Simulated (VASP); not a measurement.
Ta, 1 atom in the cell. It takes space group Im-3m (No. 229, cubic). Conventional cell: a = 3.238 Å, b = 3.238 Å, c = 3.238 Å, α = 90.00°, β = 90.00°, γ = 90.00°. Ta (site symmetry m-3m) has 14 Ta at 2.80 to 3.24 Å within 3.7 Å. 

```yaml
Program: VASP 6.6.1
Task: single point
Functional: PBEsol
Dispersion: D3(BJ)
Potentials_or_basis: VASP PAW PBE potentials, release 64 (Ta_pv)
Cutoff: 500 eV
k_mesh: 8 × 8 × 8
Occupations: gaussian, width 0.1 eV
Spin: no spin polarisation
Dipole_correction: no
Further_INCAR_settings: ALGO = Normal; EDIFF = 1e-06; NBANDS = 12
```

Potentials or basis: VASP PAW PBE potentials, release 64 (Ta_pv).

Command:

```console
$ cat potpaw_PBE.64/Ta_pv/POTCAR > POTCAR
$ mpirun -np 1 vasp_std > vasp.out
```

Hardware: 1 thread of Intel Xeon 8481C (shared host).

Question: Estimate the wall time of this run.

Answer: It took 5.4 s on 1 thread of Intel Xeon 8481C, on a shared host, peak memory 0.13 GiB. Counts: scf iterations 11, k points 29.
